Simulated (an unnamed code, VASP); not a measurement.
## Two plane-wave programs on Ge3P4

```
Ge P
1.0
     5.07092    0.00000    0.00000
     0.00000    5.07092    0.00000
     0.00000    0.00000    5.07092
Ge P
3 4
Direct
  0.00000 0.50000 0.00000
  0.50000 0.00000 0.00000
  0.00000 0.00000 0.50000
  0.00000 0.50000 0.50000
  0.50000 0.00000 0.50000
  0.50000 0.50000 0.00000
  0.50000 0.50000 0.50000
```

Alike in both runs: task single point; functional PBE; k mesh 8 × 8 × 8; occupations gaussian, width 0.1 eV; no spin polarisation.

|  | VASP | unnamed code |
| --- | --- | --- |
| version | VASP 6.6.1 | unnamed code |
| potentials or method | VASP PAW PBE potentials, release 64 (Ge_d, P) | scalar-relativistic, plane waves, PAW |
| plane-wave cutoff (eV) | 520 | 420 |
| valence electrons in the cell | 62 | 62 |

VASP gave:

```
gap on the k mesh at the Fermi level (eV) : none
pressure (GPa)                            : -0.1
```

Problem. Which values does the unnamed code return?

Solution. gap on the k mesh at the Fermi level (eV): none; pressure (GPa): 0.0.

A gap of «none» marks a metal or a gap that the smearing closes.

Cost of the runs:

|  | VASP | unnamed code |
| --- | --- | --- |
| wall time | not given | 84 s |
| run on | 1 core | 1 thread |
| processor | Intel Xeon 6975P-C (Granite Rapids) | Intel Xeon at 2.6 GHz (Ice Lake) |
| launch command | `mpirun -np 1 vasp_std > vasp.out` | `dft run input.yaml --threads 1 --pin off --max-ram 2048MiB --backend cpu --events-out ev --progress --plain --runs-dir out` |

Each time is that of a single run on a host shared with other jobs, which can slow it. A time includes anything else that the run computed. The unnamed code was a development build.
